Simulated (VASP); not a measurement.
# Zn6GaO8 (a cell with a defect) in VASP: notebook

Zn6GaO8 (a cell with a defect) is run at these levels: PBE; tasks: single point.

All numbers are computed with VASP 6.6.1; they aren't measurements. Logs are shortened: lines on timing, memory, paths and dates and some standing lists are left out, and cuts for length are marked.

### Step 1. The cell of the first run

The cell holds a defect, 15 atoms: a = 6.410 Å, b = 5.551 Å, c = 5.122 Å, α = 90.00°, β = 90.00°, γ = 90.00°.

### Step 2. Single point, PBE

The input, INCAR:

```
SYSTEM = Zn6GaO8
PREC     = Accurate       ! precision mode
ENCUT    = 520            ! plane-wave cutoff, eV
EDIFF    = 1E-6           ! SCF threshold, eV
ISMEAR   = -1             ! smearing method
SIGMA    = 0.05           ! smearing width, eV
LREAL    = Auto         
LASPH    = .TRUE.         ! aspherical terms in the spheres
NELM     = 60             ! most SCF steps
ALGO     = Normal         ! electronic algorithm
ISIF     = 2              ! what is computed and relaxed
LWAVE    = .FALSE.        ! write WAVECAR
LCHARG   = .FALSE.        ! write CHGCAR
GGA      = PE             ! functional
NBANDS   = 80             ! bands
NELECT   = 132.0
```

The input, KPOINTS:

```
regular mesh
0
G
  2 2 2
  0 0 0
```

The input, POSCAR:

```
Zn6GaO8
1.0
   -3.2049000000     -5.5510500000      0.0000000000
    4.8073500000     -2.7755250000      0.0000000000
    0.0000000000      0.0000000000      5.1216000000
Zn O Ga
6 8 1
Direct
    0.4977890592      0.3327260945     -0.0011269625
    0.4972106954      0.6707665092      0.5035601599
    0.2384502968      0.8355491629     -0.0049401028
   -0.0044938791      0.6542063305      0.4994841747
    0.7526530112      0.8364897819     -0.0022512005
    0.7573662592      0.1697451751      0.5023788569
    0.4876801549      0.3285812307      0.3865689681
    0.4963404054      0.6681276773      0.8895985078
    0.2458920768      0.8485780386      0.3833907790
    0.2608933808      0.1600850867      0.8654131325
    0.0067846284      0.3270686377      0.3874485410
   -0.0054519729      0.6819445716      0.8724435808
    0.7477062150      0.8323167544      0.3787599135
    0.7329087664      0.1583574147      0.8756463552
    0.2418132026      0.1707269341      0.5038031964
```

Potentials or basis: VASP PAW PBE potentials, release 64 (Zn, O, Ga_d).

Started as:

```sh
> cat potpaw_PBE.64/Zn/POTCAR potpaw_PBE.64/O/POTCAR potpaw_PBE.64/Ga_d/POTCAR > POTCAR
> mpirun -np 1 vasp_std > vasp.out
```

OUTCAR:

```text
SYSTEM = Zn6GaO8
   PREC = Accurate
   ENCUT = 520
   EDIFF = 1E-6
   ISMEAR = -1
   LREAL = Auto
   LASPH = .TRUE.
   NELM = 60
   ISIF = 2
   GGA = PE
   NELECT = 132.0

 ion  position               nearest neighbor table
   1  0.498  0.333  0.999-  14 1.90  10 1.92   8 1.94   7 1.99
   2  0.497  0.671  0.504-  13 1.95   8 1.98   9 1.99   7 1.99
   3  0.238  0.836  0.995-  12 1.89  10 1.93   8 1.97   9 1.99
   4  0.996  0.654  0.499-  11 1.91  12 1.92  13 1.97   9 2.02
   5  0.753  0.836  0.998-  12 1.88  14 1.90  13 1.95   8 1.97
   6  0.757  0.170  0.502-  11 1.91  14 1.92  13 1.98   7 2.03
   7  0.488  0.329  0.387-  15 1.90   1 1.99   2 1.99   6 2.03
   8  0.496  0.668  0.890-   1 1.94   5 1.97   3 1.97   2 1.98
   9  0.246  0.849  0.383-  15 1.89   2 1.99   3 1.99   4 2.02
  10  0.261  0.160  0.865-  15 1.86   1 1.92   3 1.93
  11  0.007  0.327  0.387-  15 1.84   4 1.91   6 1.91
  12  0.995  0.682  0.872-   5 1.88   3 1.89   4 1.92
  13  0.748  0.832  0.379-   2 1.95   5 1.95   4 1.97   6 1.98
  14  0.733  0.158  0.876-   5 1.90   1 1.90   6 1.92
  15  0.242  0.171  0.504-  11 1.84  10 1.86   9 1.89   7 1.90

  LATTYP: Found a simple orthorhombic cell.
 ALAT       =     5.1216000000
 B/A-ratio  =     1.0838506960
 C/A-ratio  =     1.2515230236

  Lattice vectors:

 A1 = (   0.0000000000,   0.0000000000,  -5.1216000000)
 A2 = (   4.8073500000,  -2.7755250000,   0.0000000000)
 A3 = (  -3.2049000000,  -5.5510500000,   0.0000000000)

Analysis of symmetry for initial positions (statically):
=====================================================================
 Subroutine PRICEL returns:
 Original cell was already a primitive cell.

 Routine SETGRP: Setting up the symmetry group for a
 simple orthorhombic supercell.

 Subroutine GETGRP returns: Found  1 space group operations
 (whereof  1 operations were pure point group operations)
 out of a pool of  8 trial point group operations.

The static configuration has the point symmetry C_1 .

Analysis of symmetry for dynamics (positions and initial velocities):
=====================================================================
 Subroutine PRICEL returns:
 Original cell was already a primitive cell.

 Routine SETGRP: Setting up the symmetry group for a
 simple orthorhombic supercell.

 Subroutine GETGRP returns: Found  1 space group operations
[... 125 lines left out ...]
   EMIN   =  10.00;   EMAX   =-10.00  energy-range for DOS
   EFERMI =   0.00;   METHOD = LEGACY
   ISMEAR =    -1;   SIGMA  =   0.05  broadening in eV -4-tet -1-fermi 0-gaus
   EFERMI_NEDOS =   21; number of points for ismear=-14 and -15
   IALGO  =     38    algorithm
   IMIX   =      4    mixing-type and parameters
     AMIX     =   0.40;   BMIX     =  1.00
     AMIX_MAG =   1.60;   BMIX_MAG =  1.00
  volume/ion in A,a.u.               =      12.15        81.98
  Fermi-wavevector in a.u.,A,eV,Ry     =   1.470250  2.778369 29.410812  2.161634
  Thomas-Fermi vector in A             =   2.585529
   LORBIT       =      0    0 simple, 1 ext, 2 COOP (PROOUT), +10 PAW based schemes
   GGA     = PE    functional components
   LHFCALC =     F    Hartree Fock is set to
   AEXX    =    0.0000 exact exchange contribution
   IVDW    =     0    specifies the selected vdW correction
   LEPSILON=     F    determine dielectric tensor
   LRPA    =     F    only Hartree local field effects (RPA)
 non-spin polarized calculation
  energy-cutoff  :      520.00
  volume of cell :      182.23
 maximum number of plane-waves:      4924
 NGX is ok and might be reduce to    48

 number of electron     132.0000016 magnetization

 Free energy of the ion-electron system (eV)
  ---------------------------------------------------
  ext. energy  EPLUGINS =         0.00000000
  ---------------------------------------------------
  free energy    TOTEN  =       -69.90190316 eV

  energy without entropy =      -69.83990270  energy(sigma->0) =      -69.87090293

 E-fermi :   0.6725     XC(G=0): -10.5760

 val. band max:        0.6408391953   @ k =   0.5000   0.5000   0.0000
 cond. band min:       0.7142274533   @ k =  -0.0000   0.5000   0.0000
 fundamental gap:      0.0733882580
 Fermi energy:         0.6725048746

 k-point     1 :       0.0000    0.0000    0.0000
  band No.  band energies     occupation
      1     -17.3502      2.00000
      2     -16.8036      2.00000
      3     -16.6561      2.00000
      4     -16.5336      2.00000
      5     -16.4652      2.00000
      6     -16.2995      2.00000
[... 637 lines left out ...]
     77      10.1209      0.00000
     78      10.3657      0.00000
 [bands above 78 left out]

------------------------ aborting loop because EDIFF is reached ----------------------------------------

  FORCE on cell =-STRESS in cart. coord.  units (eV):
  Direction    XX          YY          ZZ          XY          YZ          ZX
  --------------------------------------------------------------------------------------
  -------------------------------------------------------------------------------------
  Total        0.0906316      0.0164371      1.8300066     -0.0736698      0.1227028      0.1183477
  in kB        0.7968291      0.1445141     16.0893303     -0.6477010      1.0787967      1.0405077
  external PRESSURE =       5.6768912 kB  Pullay stress =       0.0000000 kB

 VOLUME and BASIS-vectors are now :
 -----------------------------------------------------------------------------
  energy-cutoff  :      520.00
  volume of cell :      182.23
      direct lattice vectors                 reciprocal lattice vectors
    -3.204900000 -5.551050000  0.000000000    -0.078005554 -0.135109574  0.000000000
     4.807350000 -2.775525000  0.000000000     0.156011108 -0.090073049  0.000000000
     0.000000000  0.000000000  5.121600000     0.000000000  0.000000000  0.195251484

 POSITION                                       TOTAL-FORCE (eV/Angst)
 -----------------------------------------------------------------------------------
      0.00417     -3.68674      5.11583         0.021969     -0.003835      0.035473
      1.63110     -4.62177      2.57903        -0.005557      0.009995     -0.000069
      3.25257     -3.64274      5.09630        -0.009375     -0.017214      0.029549
     -0.04550     -7.34187      2.55816         0.010306     -0.017251     -0.019128
      1.60912     -6.49971      5.11007        -0.004454      0.026248      0.020541
     -1.61126     -4.67531      2.57298         0.018074      0.014854     -0.021386
      0.01664     -3.61912      1.97985        -0.001681      0.005656      0.008657
      1.62120     -4.60962      4.55617         0.009761     -0.001986      0.004995
      3.29135     -3.72021      1.96357         0.006656      0.006519      0.000264
     -0.06655     -1.89255      4.43230         0.034749      0.019705     -0.028829
      1.55059     -0.94545      1.98436        -0.029279     -0.017567     -0.061765
      0.09092     -7.41354      4.46831        -0.064691      0.032144      0.018207
      1.60491     -6.46067      1.93986         0.003369     -0.004622      0.012427
     -1.58762     -4.50794      4.48471         0.006453     -0.058633      0.015904
      0.04576     -1.81617      2.58028         0.003700      0.005987     -0.014839
 -----------------------------------------------------------------------------------
    total drift:                                0.005197     -0.003145      0.003839

  FREE ENERGIE OF THE ION-ELECTRON SYSTEM (eV)
  ---------------------------------------------------
  free  energy   TOTEN  =       -69.9019031578 eV

  energy  without entropy=      -69.8399027030  energy(sigma->0) =      -69.87090293
```

Run time: 2.7 min. Hardware: 1 thread of Intel Xeon 6975P-C (Granite Rapids), shared host; peak memory 0.3 GiB.

What came out:

```yaml
Free_energy: -69.9019 eV
Largest_force: 0.074 eV/Å
```

Forces on the atoms (eV/Å):
```
Zn   0.022 -0.004  0.035
Zn  -0.006  0.010  0.000
Zn  -0.009 -0.017  0.030
Zn   0.010 -0.017 -0.019
Zn  -0.004  0.026  0.021
Zn   0.018  0.015 -0.021
O   -0.002  0.006  0.009
O    0.010 -0.002  0.005
O    0.007  0.007  0.000
O    0.035  0.020 -0.029
O   -0.029 -0.018 -0.062
O   -0.065  0.032  0.018
O    0.003 -0.005  0.012
O    0.006 -0.059  0.016
Ga   0.004  0.006 -0.015
```

Levels at points of the mesh, in eV from the Fermi level:
```tsv
k point	band 62	band 63	band 64	band 65	band 66	band 67	band 68	band 69	band 70	band 71
(0.00, 0.00, 0.00)	-0.66	-0.52	-0.30	0.21	0.27	0.30	1.87	6.14	6.62	6.70
(0.50, 0.00, 0.00)	-0.84	-0.40	-0.27	-0.15	0.04	0.12	3.56	4.11	7.38	7.67
(0.00, 0.50, 0.00)	-0.48	-0.40	-0.19	-0.13	-0.10	0.04	4.09	4.24	6.47	6.88
(0.50, 0.50, 0.00)	-0.57	-0.53	-0.36	-0.29	-0.24	-0.03	4.97	5.06	5.36	5.85
(0.00, 0.00, 0.50)	-0.70	-0.42	-0.33	-0.32	0.09	0.13	3.94	4.93	6.39	6.82
(0.50, 0.00, 0.50)	-0.74	-0.66	-0.51	-0.31	-0.22	-0.08	5.00	5.35	5.62	6.38
(0.00, 0.50, 0.50)	-0.78	-0.75	-0.64	-0.49	-0.29	-0.12	5.21	5.51	5.83	6.18
(0.50, 0.50, 0.50)	-0.99	-0.84	-0.76	-0.48	-0.25	-0.21	5.88	5.96	6.21	6.27
```

Caveat: the k points lie up to 0.61 Å⁻¹ apart; the cell carries a net charge on a neutralising background, which shifts energy and pressure; the cell is charged against a uniform background, so pressure and absolute levels hang on convention.

### Step 3. Single point, PBE

The input, INCAR:

```
PREC = Accurate ; ENCUT = 520
EDIFF = 1E-7 ; ISMEAR = -1
SIGMA = 0.05 ; LREAL = Auto
LASPH = True ; NELM = 80
ALGO = Normal ; ISIF = 2
LWAVE = False ; LCHARG = True
GGA = PE ; LELF = True
LVHAR = True ; NBANDS = 80
NELECT = 132.0
```

The input, KPOINTS:

```
Automatic mesh
0
Gamma
  2 2 2
```

The input, POSCAR:

```
Zn6GaO8
1.0
   -3.2049000000     -5.5510500000      0.0000000000
    4.8073500000     -2.7755250000      0.0000000000
    0.0000000000      0.0000000000      5.1216000000
Zn O Ga
6 8 1
Direct
    0.4894983831      0.3305246235      0.0044724011
    0.4942328762      0.6641700189      0.5000745462
    0.2514843405      0.8464323394      0.0017710253
    0.0084178797      0.6647575613      0.4966915730
    0.7498860932      0.8297972579      0.0055232316
    0.7490636848      0.1680010796      0.5003789763
    0.5137193462      0.3423156569      0.3777422861
    0.4992618426      0.6682092359      0.8810782499
    0.2523573517      0.8187423555      0.3747050164
    0.2402273210      0.1733587337      0.8884723753
   -0.0143199862      0.3406548384      0.3661805278
    0.0012423770      0.6521772769      0.8849988941
    0.7505897521      0.8324981038      0.3916529996
    0.7591899918      0.1718526928      0.8880368493
    0.0051482663      0.3298412456      0.0046210479
```

Potentials or basis: VASP PAW PBE potentials, release 64 (Zn, O, Ga_d).

Started as:

```sh
> cat potpaw_PBE.64/Zn/POTCAR potpaw_PBE.64/O/POTCAR potpaw_PBE.64/Ga_d/POTCAR > POTCAR
> mpirun -np 1 vasp_std > vasp.out
```

It took 2.8 min on 1 thread of Intel Xeon 6975P-C (Granite Rapids), shared host; peak memory 0.3 GiB.

Results (log left out):

| Quantity | Value |
| --- | --- |
| Free energy | -69.9023 eV |
| Largest force | 0.072 eV/Å |

Forces on the atoms (eV/Å):
```
Zn  -0.010 -0.021 -0.028
Zn   0.004 -0.027  0.019
Zn  -0.008  0.015 -0.021
Zn   0.015  0.010  0.027
Zn   0.004 -0.008 -0.001
Zn  -0.027  0.001  0.036
O   -0.006  0.059  0.007
O   -0.008  0.005  0.014
O    0.063 -0.033  0.006
O    0.030  0.018 -0.049
O   -0.041 -0.017 -0.013
O   -0.009 -0.001  0.001
O   -0.010  0.009 -0.005
O    0.009 -0.003  0.013
Ga  -0.005 -0.005 -0.006
```

Levels at points of the mesh, in eV from the Fermi level:
| k point | band 63 | band 64 | band 65 | band 66 | band 67 | band 68 | band 69 | band 70 |
| --- | --- | --- | --- | --- | --- | --- | --- | --- |
| (0.00, 0.00, 0.00) | -0.52 | -0.30 | 0.21 | 0.27 | 0.30 | 1.87 | 6.13 | 6.62 |
| (0.50, 0.00, 0.00) | -0.40 | -0.27 | -0.15 | 0.04 | 0.12 | 3.55 | 4.11 | 7.38 |
| (0.00, 0.50, 0.00) | -0.40 | -0.19 | -0.13 | -0.09 | 0.04 | 4.10 | 4.24 | 6.47 |
| (0.50, 0.50, 0.00) | -0.53 | -0.36 | -0.29 | -0.24 | -0.03 | 4.97 | 5.05 | 5.36 |
| (0.00, 0.00, 0.50) | -0.42 | -0.33 | -0.32 | 0.09 | 0.13 | 3.94 | 4.93 | 6.39 |
| (0.50, 0.00, 0.50) | -0.67 | -0.51 | -0.31 | -0.22 | -0.09 | 5.00 | 5.35 | 5.62 |
| (0.00, 0.50, 0.50) | -0.75 | -0.64 | -0.49 | -0.29 | -0.12 | 5.21 | 5.51 | 5.83 |
| (0.50, 0.50, 0.50) | -0.84 | -0.76 | -0.48 | -0.25 | -0.21 | 5.88 | 5.96 | 6.21 |

Caveat: the k points lie up to 0.61 Å⁻¹ apart; the cell carries a net charge on a neutralising background, which shifts energy and pressure; the cell is charged against a uniform background, so pressure and absolute levels hang on convention.
